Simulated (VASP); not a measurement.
# GaSb (I-4m2) in VASP: a series of runs

Aim: see how the results for GaSb move with the level of theory and the settings. Levels: r2SCAN, PBEsol. Tasks: single point.

All numbers are computed with VASP 6.6.1; they aren't measurements. Logs are shortened: lines on timing, memory, paths and dates and some standing lists are left out, and cuts for length are marked.

## (1) The cell of the first run

The structure is tetragonal, space group I-4m2 (No. 119). The conventional cell has a = 4.323 Å, b = 4.323 Å, c = 6.098 Å, α = 90.00°, β = 90.00°, γ = 90.00°. Within 3.5 Å of Ga (site symmetry -4m2) lie 4 Sb at 2.65 Å. Within 3.5 Å of Sb (site symmetry -4m2) lie 4 Ga at 2.65 Å.

## (2) Single point, r2SCAN

File POSCAR:

```
GaSb
1.0
    3.0566970000      3.0566970000      0.0000000000
   -3.0566970000      3.0566970000      0.0000000000
    0.0000000000      0.0000000000      6.0983910000
Ga Sb
2 2
Direct
    0.0000000000      0.0000000000      0.0000000000
    0.5000000000      0.5000000000      0.5000000000
    0.5000000000      0.0000000000      0.2500000000
    0.0000000000      0.5000000000      0.7500000000
```

File INCAR.step1:

```
SYSTEM = GaSb
ALGO     = Normal         ! electronic algorithm
EDIFF    = 1E-5           ! SCF threshold, eV
ENCUT    = 440            ! plane-wave cutoff, eV
GGA      = PE             ! functional
GGA_COMPAT= .FALSE.      
ISMEAR   = -1             ! smearing method
LASPH    = .TRUE.         ! aspherical terms in the spheres
LCHARG   = .FALSE.        ! write CHGCAR
LREAL    = .FALSE.        ! projectors in reciprocal space
LWAVE    = .TRUE.         ! write WAVECAR
NBANDS   = 26             ! bands
NELM     = 120            ! most SCF steps
PREC     = Accurate       ! precision mode
SIGMA    = 0.05           ! smearing width, eV
```

File INCAR.step2:

```
SYSTEM = GaSb
ALGO     = Normal         ! electronic algorithm
EDIFF    = 1E-6           ! SCF threshold, eV
ENCUT    = 440            ! plane-wave cutoff, eV
GGA_COMPAT= .FALSE.      
ISIF     = 2              ! what is computed and relaxed
ISMEAR   = -1             ! smearing method
ISTART   = 1            
LASPH    = .TRUE.         ! aspherical terms in the spheres
LCHARG   = .TRUE.         ! write CHGCAR
LELF     = .TRUE.         ! ELF
LMIXTAU  = .TRUE.       
LREAL    = .FALSE.        ! projectors in reciprocal space
LVHAR    = .TRUE.       
LWAVE    = .FALSE.        ! write WAVECAR
METAGGA  = R2SCAN         ! meta-GGA
NBANDS   = 26             ! bands
NELM     = 120            ! most SCF steps
PREC     = Accurate       ! precision mode
SIGMA    = 0.05           ! smearing width, eV
```

File KPOINTS:

```
k-points
0
G
  4 4 2
  0 0 0
```

Potentials or basis: VASP PAW PBE potentials, release 64 (Ga_d, Sb).

Launch:

```bash
$ cat potpaw_PBE.64/Ga_d/POTCAR potpaw_PBE.64/Sb/POTCAR > POTCAR
$ cp INCAR.step1 INCAR
$ mpirun -np 1 vasp_std > vasp.out
$ cp INCAR.step2 INCAR
$ mpirun -np 1 vasp_std > vasp.out
```

OUTCAR:

```text
SYSTEM = GaSb
   EDIFF = 1E-6
   ENCUT = 440
   ISIF = 2
   ISMEAR = -1
   ISTART = 1
   LASPH = .TRUE.
   LREAL = .FALSE.
   METAGGA = R2SCAN
   NELM = 120
   PREC = Accurate

 ion  position               nearest neighbor table
   1  0.000  0.000  0.000-   3 2.65   4 2.65   4 2.65   3 2.65
   2  0.500  0.500  0.500-   3 2.65   4 2.65   3 2.65   4 2.65
   3  0.500  0.000  0.250-   1 2.65   2 2.65   2 2.65   1 2.65
   4  0.000  0.500  0.750-   1 2.65   2 2.65   1 2.65   2 2.65

  LATTYP: Found a simple tetragonal cell.
 ALAT       =     4.3228223535
 C/A-ratio  =     1.4107429132

  Lattice vectors:

 A1 = (   3.0566970000,   3.0566970000,   0.0000000000)
 A2 = (  -3.0566970000,   3.0566970000,   0.0000000000)
 A3 = (   0.0000000000,   0.0000000000,   6.0983910000)

Analysis of symmetry for initial positions (statically):
=====================================================================
 Subroutine PRICEL returns following result:

  LATTYP: Found a body centered tetragonal cell.
 ALAT       =     4.3228223535
 C/A-ratio  =     1.4107429132

  Lattice vectors:

 A1 = (   0.0000000000,  -3.0566970000,  -3.0491955000)
 A2 = (   0.0000000000,   3.0566970000,  -3.0491955000)
 A3 = (   3.0566970000,   0.0000000000,   3.0491955000)

   2 primitive cells build up your supercell.

 Routine SETGRP: Setting up the symmetry group for a
 simple tetragonal supercell.

 Subroutine GETGRP returns: Found  8 space group operations
 (whereof  8 operations were pure point group operations)
 out of a pool of 16 trial point group operations.

The static configuration has the point symmetry D_2d.

Analysis of symmetry for dynamics (positions and initial velocities):
=====================================================================
 Subroutine PRICEL returns following result:

  LATTYP: Found a body centered tetragonal cell.
 ALAT       =     4.3228223535
 C/A-ratio  =     1.4107429132

  Lattice vectors:

 A1 = (   0.0000000000,  -3.0566970000,  -3.0491955000)
 A2 = (   0.0000000000,   3.0566970000,  -3.0491955000)
 A3 = (   3.0566970000,   0.0000000000,   3.0491955000)

   2 primitive cells build up your supercell.

 Routine SETGRP: Setting up the symmetry group for a
 simple tetragonal supercell.

 Subroutine GETGRP returns: Found  8 space group operations
 (whereof  8 operations were pure point group operations)
 out of a pool of 16 trial point group operations.

The dynamic configuration has the point symmetry D_2d.

 Subroutine INISYM returns: Found  8 space group operations
 (whereof  8 operations are pure point group operations),
 and found     2 'primitive' translations

----------------------------------------------------------------------------------------

                                     Primitive cell

  volume of cell :      56.9797

  direct lattice vectors                    reciprocal lattice vectors
     0.000000000 -3.056697000 -3.049195500     0.163575258 -0.163575258 -0.163977679
     0.000000000  3.056697000 -3.049195500     0.163575258  0.163575258 -0.163977679
     3.056697000  0.000000000  3.049195500     0.327150516  0.000000000  0.000000000

  length of vectors
     4.317521250  4.317521250  4.317521250     0.283553186  0.283553186  0.327150516

  position of ions in fractional coordinates (direct lattice)
     0.000000000  0.000000000  0.000000000
     0.750000000  0.250000000  0.500000000

  ion indices of the primitive-cell ions
   primitive index   ion index
                 1           1
                 2           3

----------------------------------------------------------------------------------------

 KPOINTS: k-points

Automatic generation of k-mesh.
 Grid dimensions read from file:
 generate k-points for:    4    4    2

 Generating k-lattice:

  Cartesian coordinates                     Fractional coordinates (reciprocal lattice)
     0.040893814  0.040893814  0.000000000     0.250000000  0.000000000  0.000000000
    -0.040893814  0.040893814  0.000000000     0.000000000  0.250000000  0.000000000
     0.000000000  0.000000000  0.081988839     0.000000000  0.000000000  0.500000000

  Length of vectors
     0.057832587  0.057832587  0.081988839

  Shift w.r.t. Gamma in fractional coordinates (k-lattice)
     0.000000000  0.000000000  0.000000000

 Subroutine IBZKPT returns following result:
 ===========================================

 Found     12 irreducible k-points:

 Following reciprocal coordinates:
            Coordinates               Weight
  0.000000  0.000000  0.000000      1.000000
  0.250000  0.000000  0.000000      4.000000
  0.500000  0.000000  0.000000      2.000000
  0.250000  0.250000  0.000000      4.000000
  0.500000  0.250000  0.000000      4.000000
  0.500000  0.500000  0.000000      1.000000
  0.000000  0.000000  0.500000      1.000000
  0.250000  0.000000  0.500000      4.000000
  0.500000  0.000000  0.500000      2.000000
  0.250000  0.250000  0.500000      4.000000
  0.500000  0.250000  0.500000      4.000000
  0.500000  0.500000  0.500000      1.000000
   k-points           NKPTS =     12   k-points in BZ     NKDIM =     12   number of bands    NBANDS=     26
   number of dos      NEDOS =    301   number of ions     NIONS =      4
   total plane-waves  NPLWV =  37800
   dimension x,y,z NGX =    30 NGY =   30 NGZ =   42
   dimension x,y,z NGXF=    60 NGYF=   60 NGZF=   84
   ions per type =               2   2
   NGX,Y,Z   is equivalent  to a cutoff of  11.54, 11.54, 11.45 a.u.
   NGXF,Y,Z  is equivalent  to a cutoff of  23.07, 23.07, 22.90 a.u.
 SYSTEM =  GaSb
   PREC   = accura    normal or accurate (medium, high low for compatibility)
   ISTART =      1    job   : 0-new  1-cont  2-samecut
   ICHARG =      0    charge: 1-file 2-atom 10-const
   ISPIN  =      1    spin polarized calculation?
   LNONCOLLINEAR =      F non collinear calculations
   LSORBIT =      F    spin-orbit coupling
   LASPH  =      T    aspherical Exc in radial PAW
   ENCUT  =  440.0 eV  32.34 Ry    5.69 a.u.   7.39  7.39 10.43*2*pi/ulx,y,z
   NELM   =    120;   NELMIN=  2; NELMDL=  0     # of ELM steps
   EDIFF  = 0.1E-05   stopping-criterion for ELM
   LREAL  =      F    real-space projection
   EDIFFG = 0.1E-04   stopping-criterion for IOM
   NSW    =      0    number of steps for IOM
   IBRION =     -1    ionic relax: 0-MD 1-quasi-New 2-CG
   NFREE  =      0    steps in history (QN), initial steepest desc. (CG)
   ISIF   =      2    stress and relaxation
   ISYM   =      2    0-nonsym 1-usesym 2-fastsym
   POTIM  = 0.5000    time-step for ionic-motion
   TEBEG  =    0.0;   TEEND  =   0.0 temperature during run
   PSTRESS=    0.0 pullay stress
   NELECT =      36.0000    total number of electrons
   NUPDOWN=      -1.0000    fix difference up-down
   EMIN   =  10.00;   EMAX   =-10.00  energy-range for DOS
   EFERMI =   0.00;   METHOD = LEGACY
   ISMEAR =    -1;   SIGMA  =   0.05  broadening in eV -4-tet -1-fermi 0-gaus
   EFERMI_NEDOS =   21; number of points for ismear=-14 and -15
   IALGO  =     38    algorithm
   IMIX   =      4    mixing-type and parameters
     AMIX     =   0.40;   BMIX     =  1.00
     AMIX_MAG =   1.60;   BMIX_MAG =  1.00
  volume/ion in A,a.u.               =      28.49       192.26
  Fermi-wavevector in a.u.,A,eV,Ry     =   1.114959  2.106967 16.913866  1.243134
  Thomas-Fermi vector in A             =   2.251559
   LORBIT       =      0    0 simple, 1 ext, 2 COOP (PROOUT), +10 PAW based schemes
   METAGGA = R2SCAN    functional components
   LHFCALC =     F    Hartree Fock is set to
   AEXX    =    0.0000 exact exchange contribution
   IVDW    =     0    specifies the selected vdW correction
   LEPSILON=     F    determine dielectric tensor
   LRPA    =     F    only Hartree local field effects (RPA)
 non-spin polarized calculation
  energy-cutoff  :      440.00
  volume of cell :      113.96
 maximum number of plane-waves:      2429
 NGX is ok and might be reduce to    30

 number of electron      36.0000076 magnetization

 Free energy of the ion-electron system (eV)
  ---------------------------------------------------
  ext. energy  EPLUGINS =         0.00000000
  ---------------------------------------------------
  free energy    TOTEN  =       -75.05658364 eV

  energy without entropy =      -75.05605713  energy(sigma->0) =      -75.05632038

 E-fermi :   5.0152     XC(G=0):  -9.7360

 val. band max:        4.7584244932   @ k =   0.0000   0.0000   0.0000
 cond. band min:       5.2306513229   @ k =   0.0000   0.0000   0.0000
 fundamental gap:      0.4722268296
 Fermi energy:         5.0152080609

 k-point     1 :       0.0000    0.0000    0.0000
  band No.  band energies     occupation
      1     -10.8266      2.00000
      2     -10.7817      2.00000
      3     -10.7817      2.00000
      4     -10.7774      2.00000
      5     -10.7543      2.00000
      6     -10.7543      2.00000
[... 18 lines left out ...]
     25      11.0969      0.00000
     26      13.7486      0.00000

 k-point     2 :       0.2500    0.0000    0.0000
  band No.  band energies     occupation
      1     -10.8212      2.00000
      2     -10.7932      2.00000
      3     -10.7774      2.00000
      4     -10.7713      2.00000
      5     -10.7595      2.00000
      6     -10.7580      2.00000
[... 18 lines left out ...]
     25      11.8566      0.00000
     26      11.9978      0.00000

 k-point     3 :       0.5000    0.0000    0.0000
  band No.  band energies     occupation
      1     -10.8107      2.00000
      2     -10.8107      2.00000
      3     -10.7674      2.00000
      4     -10.7674      2.00000
      5     -10.7645      2.00000
      6     -10.7645      2.00000
[... 18 lines left out ...]
     25      10.2278      0.00000
     26      10.2278      0.00000

 k-point     4 :       0.2500    0.2500    0.0000
  band No.  band energies     occupation
      1     -10.8217      2.00000
      2     -10.8078      2.00000
      3     -10.7681      2.00000
      4     -10.7640      2.00000
      5     -10.7606      2.00000
      6     -10.7561      2.00000
[... 18 lines left out ...]
     25      10.6020      0.00000
     26      10.6333      0.00000
[... 148 lines left out ...]
      1     -10.8109      2.00000
      2     -10.8109      2.00000
      3     -10.7671      2.00000
      4     -10.7671      2.00000
      5     -10.7644      2.00000
      6     -10.7644      2.00000
[... 18 lines left out ...]
     25      10.2193      0.00000
     26      10.2193      0.00000

 k-point    11 :       0.5000    0.2500    0.5000
  band No.  band energies     occupation
      1     -10.8170      2.00000
      2     -10.8170      2.00000
      3     -10.7659      2.00000
      4     -10.7659      2.00000
      5     -10.7593      2.00000
      6     -10.7593      2.00000
[... 18 lines left out ...]
     25      11.6485      0.00000
     26      11.6485      0.00000

 k-point    12 :       0.5000    0.5000    0.5000
  band No.  band energies     occupation
      1     -10.8235      2.00000
      2     -10.8235      2.00000
      3     -10.7626      2.00000
      4     -10.7626      2.00000
      5     -10.7520      2.00000
      6     -10.7520      2.00000
[... 18 lines left out ...]
     25       9.8438      0.00000
     26       9.8438      0.00000

------------------------ aborting loop because EDIFF is reached ----------------------------------------

  FORCE on cell =-STRESS in cart. coord.  units (eV):
  Direction    XX          YY          ZZ          XY          YZ          ZX
  --------------------------------------------------------------------------------------
  -------------------------------------------------------------------------------------
  Total        0.7062765      0.7062765      0.0698019      0.0000000      0.0000000      0.0000000
  in kB        9.9296811      9.9296811      0.9813592      0.0000000      0.0000000      0.0000000
  external PRESSURE =       6.9469071 kB  Pullay stress =       0.0000000 kB

 VOLUME and BASIS-vectors are now :
 -----------------------------------------------------------------------------
  energy-cutoff  :      440.00
  volume of cell :      113.96
      direct lattice vectors                 reciprocal lattice vectors
     3.056697000  3.056697000  0.000000000     0.163575258  0.163575258  0.000000000
    -3.056697000  3.056697000  0.000000000    -0.163575258  0.163575258  0.000000000
     0.000000000  0.000000000  6.098391000     0.000000000  0.000000000  0.163977679

 POSITION                                       TOTAL-FORCE (eV/Angst)
 -----------------------------------------------------------------------------------
      0.00000      0.00000      0.00000        -0.000000     -0.000000     -0.000000
      0.00000      3.05670      3.04920         0.000000      0.000000      0.000000
      1.52835      1.52835      1.52460         0.000000      0.000000     -0.000000
     -1.52835      1.52835      4.57379         0.000000      0.000000     -0.000000
 -----------------------------------------------------------------------------------
    total drift:                               -0.000000      0.000000      0.000000

  FREE ENERGIE OF THE ION-ELECTRON SYSTEM (eV)
  ---------------------------------------------------
  free  energy   TOTEN  =       -75.0565836363 eV

  energy  without entropy=      -75.0560571309  energy(sigma->0) =      -75.05632038
```

Run time: 94 s. Hardware: 1 thread of Intel Xeon (Emerald Rapids), shared host; peak memory 0.2 GiB.

What came out:

- Free energy: -75.0566 eV
- Pressure: 0.7 GPa
- Band gap on the k mesh: 0.47 eV

Caveat: the k points lie up to 0.52 Å⁻¹ apart; semilocal functionals underestimate gaps, and a narrow one can read as zero; the PAW data sets were made with another functional, which shifts forces and pressure a little; spin-orbit coupling is left out, which moves the levels of the heavy elements. A k mesh can miss the band edges.

[end of part 1 of 2]

The gap in the log of VASP goes by the Fermi energy; the results here count the filled bands.